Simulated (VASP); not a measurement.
# Ac2O (P-3m1) in VASP: single point with PBEsol

Aim: the single point of Ac2O with PBEsol.

Everything below comes from runs of VASP 6.6.1. Logs are shortened: lines on timing, memory, paths and dates and some standing lists are left out, and cuts for length are marked.

## Step 1: The cell of the first run

It takes space group P-3m1 (No. 164, trigonal). The conventional cell has a = 3.898 Å, b = 3.898 Å, c = 6.435 Å, α = 90.00°, β = 90.00°, γ = 120.00°. Ac (site symmetry 3m) has 3 O at 2.68 Å within 3.5 Å. O (site symmetry -3m) has 6 Ac at 2.68 Å within 3.5 Å.

## Step 2: Single point, PBEsol

POSCAR

```
Ac2O
1.0
    3.8981152410      0.0000000000      0.0000000000
   -1.9490576205      3.3758668256      0.0000000000
    0.0000000000      0.0000000000      6.4350658591
Ac O
2 1
Direct
    0.3333333333      0.6666666667      0.2250076650
    0.6666666667      0.3333333333      0.7749923350
    0.0000000000      0.0000000000      0.0000000000
```

INCAR.step1

```
SYSTEM = Ac2O
PREC     = Accurate       ! precision mode
ENCUT    = 520            ! plane-wave cutoff, eV
EDIFF    = 1E-6           ! SCF threshold, eV
ISMEAR   = 0              ! smearing method
SIGMA    = 0.05           ! smearing width, eV
LREAL    = .FALSE.        ! projectors in reciprocal space
LASPH    = .TRUE.         ! aspherical terms in the spheres
NELM     = 100            ! most SCF steps
ALGO     = Normal         ! electronic algorithm
ISIF     = 2              ! what is computed and relaxed
LWAVE    = .FALSE.        ! write WAVECAR
LCHARG   = .TRUE.         ! write CHGCAR
LMAXMIX  = 6              ! l up to which the mixer works
GGA      = PS             ! functional
NBANDS   = 21             ! bands
```

KPOINTS.step1

```
regular mesh
0
G
  10 10 6
  0 0 0
```

INCAR.step2

```
SYSTEM = Ac2O
PREC     = Accurate       ! precision mode
ENCUT    = 520            ! plane-wave cutoff, eV
EDIFF    = 1E-6           ! SCF threshold, eV
ISMEAR   = -5             ! smearing method
SIGMA    = 0.05           ! smearing width, eV
LREAL    = .FALSE.        ! projectors in reciprocal space
LASPH    = .TRUE.         ! aspherical terms in the spheres
NELM     = 100            ! most SCF steps
ALGO     = Normal         ! electronic algorithm
ISIF     = 2              ! what is computed and relaxed
LWAVE    = .FALSE.        ! write WAVECAR
LCHARG   = .FALSE.        ! write CHGCAR
LMAXMIX  = 6              ! l up to which the mixer works
GGA      = PS             ! functional
LORBIT   = 11             ! projections on sites
NEDOS    = 2001           ! points of the DOS
ICHARG   = 11             ! starting density
```

KPOINTS.step2

```
regular mesh
0
G
  15 15 9
  0 0 0
```

Potentials or basis: VASP PAW PBE potentials, release 64 (Ac, O).

Run with:

```bash
$ cat potpaw_PBE.64/Ac/POTCAR potpaw_PBE.64/O/POTCAR > POTCAR
$ cp INCAR.step1 INCAR
$ cp KPOINTS.step1 KPOINTS
$ mpirun -np 1 vasp_std > vasp.out
$ cp INCAR.step2 INCAR
$ cp KPOINTS.step2 KPOINTS
$ mpirun -np 1 vasp_std > vasp.out
```

OUTCAR:

```text
SYSTEM = Ac2O
   PREC = Accurate
   ENCUT = 520
   EDIFF = 1E-6
   ISMEAR = -5
   LREAL = .FALSE.
   LASPH = .TRUE.
   NELM = 100
   ISIF = 2
   GGA = PS
   LORBIT = 11
   ICHARG = 11

 ion  position               nearest neighbor table
   1  0.333  0.667  0.225-   3 2.68   3 2.68   3 2.68   2 3.67   2 3.67   2 3.67
   2  0.667  0.333  0.775-   3 2.68   3 2.68   3 2.68   1 3.67   1 3.67   1 3.67
   3  0.000  0.000  0.000-   1 2.68   2 2.68   2 2.68   1 2.68   2 2.68   1 2.68

  LATTYP: Found a hexagonal cell.
 ALAT       =     3.8981152410
 C/A-ratio  =     1.6508146787

  Lattice vectors:

 A1 = (   3.8981152410,   0.0000000000,   0.0000000000)
 A2 = (  -1.9490576205,   3.3758668256,   0.0000000000)
 A3 = (   0.0000000000,   0.0000000000,   6.4350658591)

Analysis of symmetry for initial positions (statically):
=====================================================================
 Subroutine PRICEL returns:
 Original cell was already a primitive cell.

 Routine SETGRP: Setting up the symmetry group for a
 hexagonal supercell.

 Subroutine GETGRP returns: Found 12 space group operations
 (whereof 12 operations were pure point group operations)
 out of a pool of 24 trial point group operations.

The static configuration has the point symmetry D_3d.

Analysis of symmetry for dynamics (positions and initial velocities):
=====================================================================
 Subroutine PRICEL returns:
 Original cell was already a primitive cell.

 Routine SETGRP: Setting up the symmetry group for a
 hexagonal supercell.

 Subroutine GETGRP returns: Found 12 space group operations
 (whereof 12 operations were pure point group operations)
 out of a pool of 24 trial point group operations.

The dynamic configuration has the point symmetry D_3d.

 Subroutine INISYM returns: Found 12 space group operations
 (whereof 12 operations are pure point group operations),
 and found     1 'primitive' translations

----------------------------------------------------------------------------------------

                                     Primitive cell

  volume of cell :      84.6824

  direct lattice vectors                    reciprocal lattice vectors
     3.898115241  0.000000000  0.000000000     0.256534232  0.148110108  0.000000000
    -1.949057621  3.375866826  0.000000000     0.000000000  0.296220216  0.000000000
     0.000000000  0.000000000  6.435065859     0.000000000  0.000000000  0.155398565

  length of vectors
     3.898115241  3.898115241  6.435065859     0.296220216  0.296220216  0.155398565

  position of ions in fractional coordinates (direct lattice)
     0.333333333  0.666666667  0.225007665
     0.666666667  0.333333333  0.774992335
     0.000000000  0.000000000  0.000000000

  ion indices of the primitive-cell ions
   primitive index   ion index
                 1           1
                 2           2
                 3           3

----------------------------------------------------------------------------------------

 KPOINTS: regular mesh

Automatic generation of k-mesh.
 Grid dimensions read from file:
 generate k-points for:   15   15    9

 Generating k-lattice:

  Cartesian coordinates                     Fractional coordinates (reciprocal lattice)
     0.017102282  0.009874007  0.000000000     0.066666667  0.000000000  0.000000000
     0.000000000  0.019748014  0.000000000     0.000000000  0.066666667  0.000000000
     0.000000000  0.000000000  0.017266507     0.000000000  0.000000000  0.111111111

  Length of vectors
     0.019748014  0.019748014  0.017266507

  Shift w.r.t. Gamma in fractional coordinates (k-lattice)
     0.000000000  0.000000000  0.000000000

 TETIRR: Found   2940 inequivalent tetrahedra from    12150

 Subroutine IBZKPT returns following result:
 ===========================================

 Found    211 irreducible k-points:

 Following reciprocal coordinates:
            Coordinates               Weight
  0.000000  0.000000  0.000000      1.000000
  0.066667  0.000000  0.000000      6.000000
  0.133333  0.000000  0.000000      6.000000
  0.200000  0.000000  0.000000      6.000000
  0.266667  0.000000  0.000000      6.000000
  0.333333  0.000000  0.000000      6.000000
[... 16 lines left out ...]
  0.333333  0.200000  0.000000     12.000000
  0.400000  0.200000  0.000000      6.000000
 [... further k-points ...]
   k-points           NKPTS =    211   k-points in BZ     NKDIM =    211   number of bands    NBANDS=     18
   number of dos      NEDOS =   2001   number of ions     NIONS =      3
   total plane-waves  NPLWV =  43200
   dimension x,y,z NGX =    30 NGY =   30 NGZ =   48
   dimension x,y,z NGXF=    60 NGYF=   60 NGZF=   96
   ions per type =               2   1
   NGX,Y,Z   is equivalent  to a cutoff of  12.79, 12.79, 12.40 a.u.
   NGXF,Y,Z  is equivalent  to a cutoff of  25.59, 25.59, 24.80 a.u.
 SYSTEM =  Ac2O
   PREC   = accura    normal or accurate (medium, high low for compatibility)
   ISTART =      0    job   : 0-new  1-cont  2-samecut
   ICHARG =     11    charge: 1-file 2-atom 10-const
   ISPIN  =      1    spin polarized calculation?
   LNONCOLLINEAR =      F non collinear calculations
   LSORBIT =      F    spin-orbit coupling
   LASPH  =      T    aspherical Exc in radial PAW
   ENCUT  =  520.0 eV  38.22 Ry    6.18 a.u.   7.25  7.25 11.96*2*pi/ulx,y,z
   NELM   =    100;   NELMIN=  2; NELMDL=  0     # of ELM steps
   EDIFF  = 0.1E-05   stopping-criterion for ELM
   LREAL  =      F    real-space projection
   EDIFFG = 0.1E-04   stopping-criterion for IOM
   NSW    =      0    number of steps for IOM
   IBRION =     -1    ionic relax: 0-MD 1-quasi-New 2-CG
   NFREE  =      0    steps in history (QN), initial steepest desc. (CG)
   ISIF   =      2    stress and relaxation
   ISYM   =      2    0-nonsym 1-usesym 2-fastsym
   POTIM  = 0.5000    time-step for ionic-motion
   TEBEG  =    0.0;   TEEND  =   0.0 temperature during run
   PSTRESS=    0.0 pullay stress
   NELECT =      28.0000    total number of electrons
   NUPDOWN=      -1.0000    fix difference up-down
   EMIN   =  10.00;   EMAX   =-10.00  energy-range for DOS
   EFERMI =   0.00;   METHOD = LEGACY
   ISMEAR =    -5;   SIGMA  =   0.05  broadening in eV -4-tet -1-fermi 0-gaus
   EFERMI_NEDOS =   21; number of points for ismear=-14 and -15
   IALGO  =     38    algorithm
   IMIX   =      4    mixing-type and parameters
     AMIX     =   0.40;   BMIX     =  1.00
     AMIX_MAG =   1.60;   BMIX_MAG =  1.00
  volume/ion in A,a.u.               =      28.23       190.49
  Fermi-wavevector in a.u.,A,eV,Ry     =   1.132044  2.139252 17.436177  1.281523
  Thomas-Fermi vector in A             =   2.268744
   LORBIT       =     11    0 simple, 1 ext, 2 COOP (PROOUT), +10 PAW based schemes
   GGA     = PS    functional components
   LHFCALC =     F    Hartree Fock is set to
   AEXX    =    0.0000 exact exchange contribution
   IVDW    =     0    specifies the selected vdW correction
   LEPSILON=     F    determine dielectric tensor
   LRPA    =     F    only Hartree local field effects (RPA)
 non-spin polarized calculation
 Fermi weights with tetrahedron method with Bloechl corrections
  energy-cutoff  :      520.00
  volume of cell :       84.68
 maximum number of plane-waves:      2302
 NGX is ok and might be reduce to    30

 number of electron      27.9999986 magnetization

 Free energy of the ion-electron system (eV)
  ---------------------------------------------------
  ext. energy  EPLUGINS =         0.00000000
  ---------------------------------------------------
  free energy    TOTEN  =       -19.03783031 eV

  energy without entropy =      -19.03783031  energy(sigma->0) =      -19.03783031

 E-fermi :   7.0831     XC(G=0): -10.2300

 val. band max:        7.1565442369   @ k =   0.3333   0.3333   0.4444
 cond. band min:       7.0490560831   @ k =   0.1333   0.0667   0.4444
 fundamental gap:     -0.1074881538
 Fermi energy:         7.0831046989

 k-point     1 :       0.0000    0.0000    0.0000
  band No.  band energies     occupation
      1     -28.2936      2.00000
      2     -28.1218      2.00000
      3     -12.1969      2.00000
      4      -8.0249      2.00000
      5      -7.5384      2.00000
      6      -7.5384      2.00000
[... 10 lines left out ...]
     17       8.8450      0.00000
     18       9.8964      0.00000

 k-point     2 :       0.0667    0.0000    0.0000
  band No.  band energies     occupation
      1     -28.2880      2.00000
      2     -28.1196      2.00000
      3     -12.1985      2.00000
      4      -8.0794      2.00000
      5      -7.6163      2.00000
      6      -7.5695      2.00000
[... 10 lines left out ...]
     17       8.8837      0.00000
     18       9.3289      0.00000

 k-point     3 :       0.1333    0.0000    0.0000
  band No.  band energies     occupation
      1     -28.2719      2.00000
      2     -28.1135      2.00000
      3     -12.2049      2.00000
      4      -8.2150      2.00000
      5      -7.7766      2.00000
      6      -7.6467      2.00000
[... 10 lines left out ...]
     17       8.9728      0.00000
     18       9.0410      0.00000

 k-point     4 :       0.2000    0.0000    0.0000
  band No.  band energies     occupation
      1     -28.2475      2.00000
      2     -28.1050      2.00000
      3     -12.2200      2.00000
      4      -8.3806      2.00000
      5      -7.9528      2.00000
      6      -7.7457      2.00000
[... 375 lines left out ...]
      4      -8.6354      2.00000
      5      -8.4453      2.00000
      6      -7.9951      2.00000
[... 10 lines left out ...]
     17       9.7672      0.00000
     18      10.0420      0.00000

 k-point    23 :       0.3333    0.2000    0.0000
  band No.  band energies     occupation
      1     -28.1341      2.00000
      2     -28.0894      2.00000
      3     -12.3221      2.00000
      4      -8.6902      2.00000
      5      -8.4481      2.00000
      6      -8.0737      2.00000
[... 10 lines left out ...]
     17       9.4287      0.00000
     18      10.2227      0.00000

 k-point    24 :       0.4000    0.2000    0.0000
  band No.  band energies     occupation
      1     -28.1251      2.00000
      2     -28.0919      2.00000
      3     -12.3288      2.00000
      4      -8.7027      2.00000
      5      -8.4630      2.00000
      6      -8.0927      2.00000
[... 10 lines left out ...]
     17       9.1815      0.00000
     18      10.3549      0.00000

 [... further k-points ...]

------------------------ aborting loop because EDIFF is reached ----------------------------------------

  FORCE on cell =-STRESS in cart. coord.  units (eV):
  Direction    XX          YY          ZZ          XY          YZ          ZX
  --------------------------------------------------------------------------------------
  -------------------------------------------------------------------------------------
  Total        0.1222842      0.1222842      0.0322756      0.0000000      0.0000000      0.0000000
  in kB        2.3135982      2.3135982      0.6106487      0.0000000      0.0000000      0.0000000
  external PRESSURE =       1.7459484 kB  Pullay stress =       0.0000000 kB

 VOLUME and BASIS-vectors are now :
 -----------------------------------------------------------------------------
  energy-cutoff  :      520.00
  volume of cell :       84.68
      direct lattice vectors                 reciprocal lattice vectors
     3.898115241  0.000000000  0.000000000     0.256534232  0.148110108  0.000000000
    -1.949057621  3.375866826  0.000000000     0.000000000  0.296220216  0.000000000
     0.000000000  0.000000000  6.435065859     0.000000000  0.000000000  0.155398565

 POSITION                                       TOTAL-FORCE (eV/Angst)
 -----------------------------------------------------------------------------------
     -0.00000      2.25058      1.44794        -0.000000      0.000000     -0.027047
      1.94906      1.12529      4.98713         0.000000     -0.000000      0.027047
      0.00000      0.00000      0.00000         0.000000      0.000000      0.000000
 -----------------------------------------------------------------------------------
    total drift:                                0.000000     -0.000000     -0.000000

  FREE ENERGIE OF THE ION-ELECTRON SYSTEM (eV)
  ---------------------------------------------------
  free  energy   TOTEN  =       -19.0378303053 eV

  energy  without entropy=      -19.0378303053  energy(sigma->0) =      -19.03783031

 total charge

# of ion       s       p       d       f       tot
--------------------------------------------------
    1        2.093   5.559   0.645   0.096   8.393
    2        2.093   5.559   0.645   0.096   8.393
    3        1.563   3.373   0.000   0.000   4.936
--------------------------------------------------
tot          5.748  14.491   1.290   0.192  21.722
```

It took 7.3 min on 1 thread of Intel Xeon 6975P-C (Granite Rapids), shared host; peak memory 0.48 GiB.

Results:

```
Valence electrons inside the program's atomic spheres : Ac 8.39; O 4.94
```

Levels at points of the mesh, in eV from the Fermi level:
```
           k point  band 12  band 13  band 14  band 15  band 16  band 17
(0.00, 0.00, 0.00)    -4.95    -2.99    -0.38     1.42     1.76     1.76
```

Caveat: the PAW data sets were made with another functional, which shifts forces and pressure a little; spin-orbit coupling is left out, which moves the levels of the heavy elements.
